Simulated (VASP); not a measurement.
P, 4 atoms in the cell. The cell holds a slab with vacuum, 4 atoms: a = 3.284 Å, b = 34.875 Å, c = 4.437 Å, α = 90.00°, β = 90.00°, γ = 90.00°.  This cell differs from its parent crystal: atom 1 (P) moved +0.600 Å along Cartesian [1 1 0].

| Quantity | Value |
| --- | --- |
| Program | VASP 6.6.1 |
| Task | single point |
| Functional | PBEsol |
| Potentials or basis | VASP PAW PBE potentials, release 64 (P) |
| Cutoff | 520 eV |
| k mesh | 8 × 1 × 6 |
| Occupations | gaussian, width 0.05 eV |
| Spin | no spin polarisation |
| Dipole correction | no |
| Further INCAR settings | ALGO = Normal; EDIFF = 1e-06; NBANDS = 18 |

Potentials or basis: VASP PAW PBE potentials, release 64 (P).

Launch:

```bash
$ cat potpaw_PBE.64/P/POTCAR > POTCAR
$ mpirun -np 1 vasp_std > vasp.out
```

Hardware: 1 thread of AMD EPYC 9R45 96-Core Processor (Zen 5) (shared host).

**Question.** Estimate the wall time of this run.

**Answer.** Wall time 3.9 min on 1 thread of AMD EPYC 9R45 96-Core Processor (Zen 5) (shared host), peak memory 0.55 GiB. Counts: scf iterations 24, k points 26.
